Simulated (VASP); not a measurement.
A run of VASP 6.6.1 is set up as follows.

Contents of INCAR:

```
ALGO = Normal
DIPOL = 0.5 0.5 0.393
EDIFF = 1E-6
ENCUT = 400
GGA = PE
GGA_COMPAT = F
IDIPOL = 3
ISIF = 2
ISMEAR = 0
IVDW = 12
LASPH = T
LCHARG = F
LDIPOL = T
LREAL = F
LWAVE = F
NBANDS = 31
NELM = 120
NELMDL = -8
PREC = Accurate
SIGMA = 0.05
```

The input KPOINTS:

```
k-points
0
Gamma
  9 9 1
```

POSCAR

```
PtSe2
1.0
    3.7070357926      0.0000000000      0.0000000000
   -1.8535178963      3.2103871691      0.0000000000
    0.0000000000      0.0000000000     22.7981614598
Se Pt
4 2
Direct
    0.6666666667      0.3333333333      0.1973843377
    0.3333333333      0.6666666667      0.3135814589
    0.3333333333      0.6666666667      0.4719275609
    0.0000000000      1.0000000000      0.5881246820
    0.0000000000      0.0000000000      0.2554828983
   -0.3333333333      0.3333333333      0.5300261215
```

Potentials or basis: VASP PAW PBE potentials, release 64 (Se, Pt).

Command:

```bash
$ cat potpaw_PBE.64/Se/POTCAR potpaw_PBE.64/Pt/POTCAR > POTCAR
$ mpirun -np 1 vasp_std > vasp.out
```

**Question.** Predict the largest force.

**Answer.** 0.030 eV/Å.

**Question.** What does it give for the dispersion energy per atom?

**Answer.** -0.340 eV.

Forces in eV/Å, atoms in the order of the input:
```
Se   0.000  0.000 -0.001
Se   0.000  0.000  0.002
Se   0.000  0.000 -0.002
Se   0.000  0.000  0.001
Pt   0.000  0.000  0.030
Pt   0.000  0.000 -0.030
```

Timing: the PBE+D3(BJ) single point behind this (6 atoms in its input) took 1.8 min of wall time on one MPI rank of Intel Xeon 8481C. The host was shared, so the time is rough.
